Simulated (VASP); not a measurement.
Runs of VASP 6.6.1 on FeGe. The structure is that of space group P6/mmm (No. 191), or close to it. The cells are those of the table. 

```tsv
cell	gap on the mesh (eV)	pressure (GPa)
a = 4.927, b = 4.927, c = 3.861 Å, angles 90.0, 90.0, 120.0°, 6 atoms	none	(a)
a = 5.027, b = 5.027, c = 3.942 Å, angles 90.0, 90.0, 120.0°, 6 atoms	none	-3.0
a = 4.994, b = 4.994, c = 3.916 Å, angles 90.0, 90.0, 120.0°, 6 atoms	none	0.1
a = 4.960, b = 4.960, c = 3.890 Å, angles 90.0, 90.0, 120.0°, 6 atoms	none	3.7
```

Alike in all rows: task single point; level PBE; potentials or basis VASP PAW PBE potentials, release 64 (Fe, Ge_d); no spin polarisation; k mesh 10 × 10 × 10; cutoff (eV) 520; smearing gaussian 0.05 eV.

Problem. Estimate the missing entries.

Solution. (a) 7.6.

Caveats: the run has no spin polarisation; the cell stands under pressure (at least some runs).

A k mesh can miss the band edges, and the runs leave out spin-orbit coupling on Ge.

A gap of «none» marks levels without a gap at the run's occupations.

Time and hardware: 4 timed runs behind this (PBE single point; inputs of 6 atoms) needed 6.4 to 8.3 min of wall time each, on one MPI rank of Intel Xeon 8259CL. Launch command: `mpirun -np 1 vasp_std > vasp.out`. The hosts were shared, so the times are rough.
